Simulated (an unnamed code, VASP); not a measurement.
**NiO: VASP beside the unnamed code**

```xyz
2
Lattice="0.0000 2.1337 2.1337 2.1337 0.0000 2.1337 2.1337 2.1337 0.0000" Properties=species:S:1:pos:R:3 pbc="T T T"
Ni    0.0000    0.0000    0.0000
O     2.1337    2.1337    2.1337
```

Alike in both runs: functional PBE; k mesh 12 × 12 × 12; occupations gaussian, width 0.02 eV; collinear spin; Hubbard terms Ni d U = 6.2 eV.

The unnamed code relaxed the structure, and its values are those at the end. VASP's run is a single point on that final structure, the one shown.

|  | VASP | unnamed code |
| --- | --- | --- |
| version | VASP 6.6.1 | unnamed code |
| potentials or method | VASP PAW PBE potentials, release 64 (Ni_sv_GW, O_h) | scalar-relativistic, plane waves, PAW |
| plane-wave cutoff (eV) | 1340 | 420 |
| valence electrons in the cell | 24 | 24 |

The unnamed code gave:

* gap on the k mesh at the Fermi level (eV): 1.94
* least direct gap on the mesh (eV): 2.96
* pressure (GPa): 0.0
* net moment per atom (μB): 1.00
* size of the moment on the site where the two differ most (μB): 0.19

Task: Which values does VASP return?

Result: gap on the k mesh at the Fermi level (eV): 2.00; least direct gap on the mesh (eV): 3.17; pressure (GPa): -1.7; net moment per atom (μB): 1.00; size of the moment on the site where the two differ most (μB): 0.13.

Site moments also hang on the region over which each program counts them. The programs project onto different local orbitals, so the same U acts differently, and such runs can settle in different states.

How long it took:

|  | VASP | unnamed code |
| --- | --- | --- |
| wall time | not given | 12 s |
| run on | 1 core | 1 thread |
| processor | AMD EPYC 7R43 (Zen 3) | Arm Neoverse V2 |
| launch command | `mpirun -np 1 vasp_std > vasp.out` | `dft run input.yaml --threads 1 --pin off --max-ram 2560MiB --backend cpu --events-out ev --progress --plain --runs-dir out` |

Each run was timed once on a shared host, so it is rough. The unnamed code's time covers its whole relaxation, of 2 steps. The unnamed code was a development build. These times show the scale of the cost.
